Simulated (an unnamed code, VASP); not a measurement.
## Two plane-wave programs on H4C5

```
H C
1.0
     7.84482    0.00000    0.08190
     0.00000    5.89488    0.00000
    -3.42961    0.00000    7.31047
H C
16 20
Cartesian
  0.8319 3.3540 6.1652
  1.8685 0.4065 4.8824
  3.5833 2.5409 1.2272
  2.5467 5.4884 2.5100
  0.1560 4.8852 4.3440
  2.5444 1.9378 6.7036
  4.2592 1.0097 3.0483
  1.8708 3.9571 0.6888
  6.5545 5.4006 2.4911
  -0.4245 2.4532 1.2460
  -2.1393 0.4943 4.9013
  4.8397 3.4417 6.1463
  -0.3270 1.1487 6.4504
  3.0274 4.0962 4.5972
  4.7422 4.7461 0.9420
  1.3879 1.7987 2.7952
  0.0316 3.0661 5.4836
  2.6688 0.1187 5.5639
  4.3836 2.8287 1.9087
  1.7464 5.7762 1.8284
  -0.3401 3.9234 4.4701
  3.0405 0.9760 6.5775
  4.7553 1.9715 2.9222
  1.3747 4.9189 0.8149
  -1.3847 3.5790 3.5750
  7.5148 0.6316 0.1621
  5.8000 2.3159 3.8174
  -3.0995 5.2633 7.2302
  6.0502 4.4423 2.6090
  0.0798 1.4948 1.1281
  -1.6350 1.4526 4.7834
  4.3354 4.4000 6.2642
  -0.6214 1.8203 5.6431
  3.3219 4.7677 5.4045
  5.0367 4.0746 1.7492
  1.0934 1.1272 1.9879
```

Alike in both runs: functional PBE; dispersion D3(BJ); k mesh 4 × 4 × 4; occupations gaussian, width 0.02 eV; no spin polarisation.

The unnamed code relaxed the structure, and its values are those at the end. VASP's run is a single point on that final structure, the one shown.

|  | VASP | unnamed code |
| --- | --- | --- |
| version | VASP 6.6.1 | unnamed code |
| potentials or method | VASP PAW PBE potentials, release 64 (H, C) | scalar-relativistic, plane waves, PAW |
| plane-wave cutoff (eV) | 600 | 420 |
| valence electrons in the cell | 96 | 96 |

```tsv
	VASP	unnamed code	unnamed code less VASP
gap on the k mesh at the Fermi level (eV)	3.01	3.01	+0.001
least direct gap on the mesh (eV)	3.11	3.11	+0.001
pressure (GPa)	0.0	0.0	+0.04
rms of the force components (eV/Å)	0.014	0.001	-0.0134
```

Cost of the runs:

|  | unnamed code | VASP |
| --- | --- | --- |
| wall time | 48 s | not given |
| run on | 8 threads | 1 core |
| processor | AMD EPYC 7R13 (Zen 3) | virtual AMD Turin |
| launch command | `dft run input.yaml --threads 8 --pin off --max-ram 22528MiB --backend cpu --events-out ev --progress --plain --runs-dir out` | `mpirun -np 1 vasp_std > vasp.out` |

Each time is that of a single run on a host shared with other jobs, which can slow it. The unnamed code's time covers its whole relaxation, of 7 steps. The unnamed code was a development build.
